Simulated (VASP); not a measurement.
# O2 in VASP: single point with PBEsol

Aim: the single point of O2 with PBEsol.

Program: VASP 6.6.1. These are calculated values, not measurements. Logs are shortened: lines on timing, memory, paths and dates and some standing lists are left out, and cuts for length are marked.

### Step 1. The cell of the first run

The cell holds a molecule in a box, 2 atoms: a = 12.000 Å, b = 12.200 Å, c = 12.400 Å, α = 90.00°, β = 90.00°, γ = 90.00°.

### Step 2. Single point, PBEsol, collinear spin, ferromagnetic start

File INCAR:

```
SYSTEM = O
PREC = Accurate
ENCUT = 520
EDIFF = 1E-6
ISMEAR = 0
SIGMA = 0.01
LREAL = .False.
LASPH = .True.
NELM = 200
ALGO = Normal
ISIF = 2
LWAVE = .False.
LCHARG = .False.
ISPIN = 2
MAGMOM = 0.61 0.61
LORBIT = 11
GGA = PS
NBANDS = 17
GGA_COMPAT = .False.
NELMDL = -8
```

File KPOINTS:

```
Automatic mesh
0
Gamma
  1 1 1
  0 0 0
```

File POSCAR:

```
O
1.0
   12.0000000000      0.0000000000      0.0000000000
    0.0000000000     12.2000000000      0.0000000000
    0.0000000000      0.0000000000     12.4000000000
O
2
Direct
    0.5000000000      0.5000000000      0.4512197206
    0.5000000000      0.5000000000      0.5487802794
```

Potentials or basis: VASP PAW PBE potentials, release 64 (O).

Command:

```console
$ cat potpaw_PBE.64/O/POTCAR > POTCAR
$ mpirun -np 1 vasp_gam > vasp.out
```

OUTCAR:

```text
SYSTEM = O
   PREC = Accurate
   ENCUT = 520
   EDIFF = 1E-6
   ISMEAR = 0
   LREAL = .False.
   LASPH = .True.
   NELM = 200
   ISIF = 2
   ISPIN = 2
   LORBIT = 11
   GGA = PS
   NELMDL = -8

 ion  position               nearest neighbor table
   1  0.500  0.500  0.451-   2 1.21
   2  0.500  0.500  0.549-   1 1.21

  LATTYP: Found a simple orthorhombic cell.
 ALAT       =    12.0000000000
 B/A-ratio  =     1.0166666667
 C/A-ratio  =     1.0333333333

  Lattice vectors:

 A1 = (  12.0000000000,   0.0000000000,   0.0000000000)
 A2 = (   0.0000000000,  12.2000000000,   0.0000000000)
 A3 = (   0.0000000000,   0.0000000000,  12.4000000000)

Analysis of symmetry for initial positions (statically):
=====================================================================
 Subroutine PRICEL returns:
 Original cell was already a primitive cell.

 Routine SETGRP: Setting up the symmetry group for a
 simple orthorhombic supercell.

 Subroutine GETGRP returns: Found  8 space group operations
 (whereof  8 operations were pure point group operations)
 out of a pool of  8 trial point group operations.

The static configuration has the point symmetry D_2h.

Analysis of symmetry for dynamics (positions and initial velocities):
=====================================================================
 Subroutine PRICEL returns:
 Original cell was already a primitive cell.

 Routine SETGRP: Setting up the symmetry group for a
 simple orthorhombic supercell.

 Subroutine GETGRP returns: Found  8 space group operations
 (whereof  8 operations were pure point group operations)
 out of a pool of  8 trial point group operations.

The dynamic configuration has the point symmetry D_2h.

Analysis of structural, dynamic, and magnetic symmetry:
=====================================================================
 Subroutine PRICEL returns:
 Original cell was already a primitive cell.

 Routine SETGRP: Setting up the symmetry group for a
 simple orthorhombic supercell.

 Subroutine GETGRP returns: Found  8 space group operations
 (whereof  8 operations were pure point group operations)
 out of a pool of  8 trial point group operations.

The overall configuration has the point symmetry D_2h.

 Subroutine INISYM returns: Found  8 space group operations
 (whereof  8 operations are pure point group operations),
 and found     1 'primitive' translations

----------------------------------------------------------------------------------------

                                     Primitive cell

  volume of cell :    1815.3600

  direct lattice vectors                    reciprocal lattice vectors
    12.000000000  0.000000000  0.000000000     0.083333333  0.000000000  0.000000000
     0.000000000 12.200000000  0.000000000     0.000000000  0.081967213  0.000000000
     0.000000000  0.000000000 12.400000000     0.000000000  0.000000000  0.080645161

  length of vectors
    12.000000000 12.200000000 12.400000000     0.083333333  0.081967213  0.080645161

  position of ions in fractional coordinates (direct lattice)
     0.500000000  0.500000000  0.451219721
     0.500000000  0.500000000  0.548780279

  ion indices of the primitive-cell ions
   primitive index   ion index
                 1           1
                 2           2

----------------------------------------------------------------------------------------

 KPOINTS: Automatic mesh

Automatic generation of k-mesh.
 Grid dimensions read from file:
 generate k-points for:    1    1    1

 Generating k-lattice:

  Cartesian coordinates                     Fractional coordinates (reciprocal lattice)
     0.083333333  0.000000000  0.000000000     1.000000000  0.000000000  0.000000000
     0.000000000  0.081967213  0.000000000     0.000000000  1.000000000  0.000000000
     0.000000000  0.000000000  0.080645161     0.000000000  0.000000000  1.000000000

  Length of vectors
     0.083333333  0.081967213  0.080645161

  Shift w.r.t. Gamma in fractional coordinates (k-lattice)
     0.000000000  0.000000000  0.000000000

 Subroutine IBZKPT returns following result:
 ===========================================

 Found      1 irreducible k-points:

 Following reciprocal coordinates:
            Coordinates               Weight
  0.000000  0.000000  0.000000      1.000000
   k-points           NKPTS =      1   k-points in BZ     NKDIM =      1   number of bands    NBANDS=     17
   number of dos      NEDOS =    301   number of ions     NIONS =      2
   total plane-waves  NPLWV = 829440
   dimension x,y,z NGX =    90 NGY =   96 NGZ =   96
   dimension x,y,z NGXF=   180 NGYF=  192 NGZF=  192
   ions per type =               2
   NGX,Y,Z   is equivalent  to a cutoff of  12.47, 13.08, 12.87 a.u.
   NGXF,Y,Z  is equivalent  to a cutoff of  24.94, 26.16, 25.74 a.u.
 SYSTEM =  O
   PREC   = accura    normal or accurate (medium, high low for compatibility)
   ISTART =      0    job   : 0-new  1-cont  2-samecut
   ICHARG =      2    charge: 1-file 2-atom 10-const
   ISPIN  =      2    spin polarized calculation?
   LNONCOLLINEAR =      F non collinear calculations
   LSORBIT =      F    spin-orbit coupling
   LASPH  =      T    aspherical Exc in radial PAW
   ENCUT  =  520.0 eV  38.22 Ry    6.18 a.u.  22.31 22.68 23.06*2*pi/ulx,y,z
   NELM   =    200;   NELMIN=  2; NELMDL= -8     # of ELM steps
   EDIFF  = 0.1E-05   stopping-criterion for ELM
   LREAL  =      F    real-space projection
   EDIFFG = 0.1E-04   stopping-criterion for IOM
   NSW    =      0    number of steps for IOM
   IBRION =     -1    ionic relax: 0-MD 1-quasi-New 2-CG
   NFREE  =      0    steps in history (QN), initial steepest desc. (CG)
   ISIF   =      2    stress and relaxation
   ISYM   =      2    0-nonsym 1-usesym 2-fastsym
   POTIM  = 0.5000    time-step for ionic-motion
   TEBEG  =    0.0;   TEEND  =   0.0 temperature during run
   PSTRESS=    0.0 pullay stress
   NELECT =      12.0000    total number of electrons
   NUPDOWN=      -1.0000    fix difference up-down
   EMIN   =  10.00;   EMAX   =-10.00  energy-range for DOS
   EFERMI =   0.00;   METHOD = LEGACY
   ISMEAR =     0;   SIGMA  =   0.01  broadening in eV -4-tet -1-fermi 0-gaus
   EFERMI_NEDOS =   21; number of points for ismear=-14 and -15
   IALGO  =     38    algorithm
   IMIX   =      4    mixing-type and parameters
     AMIX     =   0.40;   BMIX     =  1.00
     AMIX_MAG =   1.60;   BMIX_MAG =  1.00
  volume/ion in A,a.u.               =     907.68      6125.33
  Fermi-wavevector in a.u.,A,eV,Ry     =   0.307242  0.580604  1.284360  0.094398
  Thomas-Fermi vector in A             =   1.181937
   LORBIT       =     11    0 simple, 1 ext, 2 COOP (PROOUT), +10 PAW based schemes
   GGA     = PS    functional components
   LHFCALC =     F    Hartree Fock is set to
   AEXX    =    0.0000 exact exchange contribution
   IVDW    =     0    specifies the selected vdW correction
   LEPSILON=     F    determine dielectric tensor
   LRPA    =     F    only Hartree local field effects (RPA)
 spin polarized calculation
 Gauss-broadening in eV      SIGMA  =   0.01
  energy-cutoff  :      520.00
  volume of cell :     1815.36
 maximum number of plane-waves:     24454
 NGX is ok and might be reduce to    90

 number of electron      11.9999994 magnetization       2.0000172

 Free energy of the ion-electron system (eV)
  ---------------------------------------------------
  ext. energy  EPLUGINS =         0.00000000
  ---------------------------------------------------
  free energy    TOTEN  =       -10.26596357 eV

  energy without entropy =      -10.26596357  energy(sigma->0) =      -10.26596357

 E-fermi :  -6.5767     XC(G=0):  -0.3106

 val. band max:       -6.7116701424   @ k =   0.0000   0.0000   0.0000
 cond. band min:      -4.4483191728   @ k =   0.0000   0.0000   0.0000
 fundamental gap:      2.2633509695
 Fermi energy:        -6.5766872629

 spin component 1

 k-point     1 :       0.0000    0.0000    0.0000
  band No.  band energies     occupation
      1     -32.9590      1.00000
      2     -20.2959      1.00000
      3     -13.4685      1.00000
      4     -13.4684      1.00000
      5     -13.4523      1.00000
      6      -6.7117      1.00000
      7      -6.7117      1.00000
      8      -0.2125      0.00000
      9       0.6358      0.00000
     10       0.6878      0.00000
     11       0.7955      0.00000
     12       0.8226      0.00000
     13       0.9614      0.00000
     14       1.0265      0.00000
     15       1.5399      0.00000
     16       1.7235      0.00000
     17       1.7390      0.00000
 Fermi energy:        -6.5766872629

 spin component 2

 k-point     1 :       0.0000    0.0000    0.0000
  band No.  band energies     occupation
      1     -31.7111      1.00000
      2     -18.5155      1.00000
      3     -12.4214      1.00000
      4     -11.6315      1.00000
      5     -11.6315      1.00000
      6      -4.4483      0.00000
      7      -4.4483      0.00000
      8      -0.1207      0.00000
      9       0.7496      0.00000
     10       0.7932      0.00000
     11       0.8853      0.00000
     12       0.9146      0.00000
     13       0.9942      0.00000
     14       1.0581      0.00000
     15       1.6490      0.00000
     16       1.7747      0.00000
     17       1.8653      0.00000

------------------------ aborting loop because EDIFF is reached ----------------------------------------

  FORCE on cell =-STRESS in cart. coord.  units (eV):
  Direction    XX          YY          ZZ          XY          YZ          ZX
  --------------------------------------------------------------------------------------
  -------------------------------------------------------------------------------------
  Total       -0.0738524     -0.0714591      1.6186980      0.0000000      0.0000000      0.0000000
  in kB       -0.0651797     -0.0630674      1.4286099      0.0000000      0.0000000      0.0000000
  external PRESSURE =       0.4334543 kB  Pullay stress =       0.0000000 kB

 VOLUME and BASIS-vectors are now :
 -----------------------------------------------------------------------------
  energy-cutoff  :      520.00
  volume of cell :     1815.36
      direct lattice vectors                 reciprocal lattice vectors
    12.000000000  0.000000000  0.000000000     0.083333333  0.000000000  0.000000000
     0.000000000 12.200000000  0.000000000     0.000000000  0.081967213  0.000000000
     0.000000000  0.000000000 12.400000000     0.000000000  0.000000000  0.080645161

 POSITION                                       TOTAL-FORCE (eV/Angst)
 -----------------------------------------------------------------------------------
      6.00000      6.10000      5.59512         0.000000     -0.000000     -1.402793
      6.00000      6.10000      6.80488         0.000000      0.000000      1.402793
 -----------------------------------------------------------------------------------
    total drift:                                0.000000      0.000000      0.000000

  FREE ENERGIE OF THE ION-ELECTRON SYSTEM (eV)
  ---------------------------------------------------
  free  energy   TOTEN  =       -10.2659635702 eV

  energy  without entropy=      -10.2659635702  energy(sigma->0) =      -10.26596357

 total charge

# of ion       s       p       d       tot
------------------------------------------
    1        1.609   3.308   0.000   4.917
    2        1.609   3.308   0.000   4.917
--------------------------------------------------
tot          3.218   6.616   0.000   9.834

 magnetization (x)

# of ion       s       p       d       tot
------------------------------------------
    1        0.009   0.797   0.000   0.806
    2        0.009   0.797   0.000   0.806
--------------------------------------------------
tot          0.018   1.594   0.000   1.612
```

It took 6.4 min on 1 thread of Intel Xeon 8481C, shared host; peak memory 1.8 GiB.

Results:

```yaml
Free_energy: -10.2660 eV
Largest_force: 1.403 eV/Å
Gap_between_the_frontier_levels: 2.26 eV
Net_moment: 2.00 μB per cell
Site_moments: O +0.81 μB
Valence_electrons_inside_the_program's_atomic_spheres: O 4.92
```

Forces in eV/Å, atoms in the order of the input:
```
O    0.000  0.000 -1.403
O    0.000  0.000  1.403
```

Caveat: the standard files for N, O and F lose accuracy on very short bonds; the PAW data sets were made with another functional, which shifts forces and pressure a little.
